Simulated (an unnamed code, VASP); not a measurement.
## HgGeSe3 in VASP and in the unnamed code

INCAR

```
SYSTEM = HgGeSe3
PREC     = Accurate       ! precision mode
ENCUT    = 600            ! plane-wave cutoff, eV
EDIFF    = 1E-7           ! SCF threshold, eV
ISMEAR   = 0              ! smearing method
SIGMA    = 0.1            ! smearing width, eV
LREAL    = .FALSE.        ! projectors in reciprocal space
LASPH    = .TRUE.         ! aspherical terms in the spheres
NELM     = 80             ! most SCF steps
ALGO     = Normal         ! electronic algorithm
ISIF     = 3              ! what is computed and relaxed
LWAVE    = .FALSE.        ! write WAVECAR
LCHARG   = .FALSE.        ! write CHGCAR
GGA      = PE             ! functional
IBRION   = 2              ! ionic algorithm
NSW      = 90             ! ionic steps
EDIFFG   = -0.04          ! ionic threshold
```

Contents of KPOINTS:

```
regular mesh
0
G
  4 4 4
  0 0 0
```

The input POSCAR:

```
HgGeSe3
1.0
    4.6856294868      0.0000000000      0.0000000000
    0.0000000000      4.6856294868      0.0000000000
    0.0000000000      0.0000000000      4.7443466483
Ge Hg Se
1 1 3
Direct
    0.0000000000      0.0000000000      0.0000000000
    0.5000000000      0.5000000000      0.5150000000
    0.5000000000      0.5000000000      0.9750000000
    0.0000000000      0.5000000000      0.4850000000
    0.5000000000      0.0000000000      0.4850000000
```

Input for the unnamed code:

```yaml
crystal:
  lattice:
    - [4.6856294868, 0.0, 0.0]
    - [0.0, 4.6856294868, 0.0]
    - [0.0, 0.0, 4.7443466483]
  atoms:
    - { symbol: Ge, position: [0.0, 0.0, 0.0] }
    - { symbol: Hg, position: [0.5, 0.5, 0.515] }
    - { symbol: Se, position: [0.5, 0.5, 0.975] }
    - { symbol: Se, position: [0.0, 0.5, 0.485] }
    - { symbol: Se, position: [0.5, 0.0, 0.485] }
basis:
  ecutwfc: 420
kpoints:
  mp_grid: { grid: [4, 4, 4] }
hamiltonian:
  xc: pbe
scf:
  occupations: { method: gaussian, width: 0.1 }
  lower_state_search: "off"
output:
  forces: true
  stress: true
  eigenvalues: true
relax:
  adjacent_minimum: "off"
  f_tol: 0.04
  max_steps: 70
  cell: { stress_tol: 0.4 }
```

Alike in both runs: task relaxation of cell and atoms; functional PBE; k mesh 4 × 4 × 4; occupations gaussian, width 0.1 eV; no spin polarisation.

```csv
,VASP,unnamed code
version,VASP 6.6.1,unnamed code
potentials or method,"VASP PAW PBE potentials, release 64 (Ge_d, Hg, Se), cutoff 600 eV","scalar-relativistic, plane waves, PAW"
valence electrons in the cell,44,82
```

```csv
,VASP,unnamed code,unnamed code less VASP
"gap on the k mesh at the Fermi level, each at its own relaxed structure (eV)",none,none,-
relaxed volume (Å³/atom),28.19,28.19,+0.003
relaxed length of the cell vector where the two differ most in proportion (Å),6.226,6.248,+0.0218
```

A gap of «none» marks a metal or a gap that the smearing closes. VASP's potentials hold 44 valence electrons a cell and the unnamed code's 82, so a difference there can come from the potentials and not from the codes.

Spin-orbit coupling is off throughout. Noted on VASP's run: the volume moved by over 15 %.

Time and hardware:

- unnamed code: 107 s of wall time on 1 thread of an Intel Xeon Platinum 8488C (Sapphire Rapids), started by `dft run input.yaml --threads 1 --pin off --max-ram 2560MiB --backend cpu --events-out ev --progress --plain --runs-dir out`.

Each time is that of a single run on a shared host, so it is rough. The unnamed code's time covers its whole relaxation, of 17 steps. The unnamed code was a development build.
